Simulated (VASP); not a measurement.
A run of VASP 6.6.1 is set up as follows.

File INCAR:

```
PREC = Accurate
ENCUT = 650
EDIFF = 1E-6
ISMEAR = -1
SIGMA = 0.05
LREAL = False
LASPH = True
NELM = 120
ALGO = Normal
ISIF = 2
LWAVE = False
LCHARG = True
GGA = CA
LELF = True
LVHAR = True
NBANDS = 56
NELECT = 78.0
GGA_COMPAT = False
```

KPOINTS

```
Automatic mesh
0
Gamma
  1 1 1
```

POSCAR

```
Li7Mg8As8
1.0
    0.0000000000      6.2177710000      6.2177710000
    6.2177710000      0.0000000000      6.2177710000
    6.2177710000      6.2177710000      0.0000000000
Li Mg As
7 8 8
Direct
   -0.0209158555      0.0023079010      0.0340877784
   -0.0246551377     -0.0242048155      0.5592036117
   -0.0327287705      0.5591071141     -0.0132201717
   -0.0048731290      0.4972843162      0.4811048847
    0.4965525427     -0.0221542414     -0.0483533408
    0.5217866660      0.0389930732      0.4776711783
    0.4813702531      0.4917598284      0.5327069781
    0.2490603144      0.2897179713      0.1987207313
    0.2616934590      0.2837753272      0.7349981207
    0.2459080593      0.7133263673      0.2813387627
    0.2485295776      0.7363088798      0.7934193781
    0.7588008629      0.2658589388      0.2163395854
    0.7822497805      0.2375047264      0.7665206712
    0.7208290559      0.7618244545      0.2790630276
    0.7231852058      0.6523077161      0.8142628604
    0.1792442983      0.0843871542      0.0737563349
    0.1729076224      0.1314619017      0.5449380493
    0.0551885877      0.6743011282      0.1403316397
    0.0735552982      0.6297192354      0.6536023922
    0.6354608428      0.1082944354      0.1628155813
    0.6324131268      0.1674715907      0.6095753607
    0.6476838726      0.6362006578      0.1497240731
    0.6144484897      0.5834405931      0.6356457965
```

Potentials or basis: VASP PAW LDA potentials, release 64 (Li_sv, Mg, As).

The run is started by

```console
$ cat potpaw_LDA.64/Li_sv/POTCAR potpaw_LDA.64/Mg/POTCAR potpaw_LDA.64/As/POTCAR > POTCAR
$ mpirun -np 1 vasp_gam > vasp.out
```

(1) Estimate the largest force.

Answers

(1) 1.980 eV/Å.

Caveat: the k points lie up to 0.88 Å⁻¹ apart, too coarse for converged energies, forces and pressures; the cell carries a net charge on a neutralising background, which shifts energy and pressure; the atoms stand as in a frame of molecular dynamics.

The LDA single point behind this (23 atoms in its input) took 1.9 min of wall time on one MPI rank of Intel Xeon 8481C. The host was shared, so the time is rough.
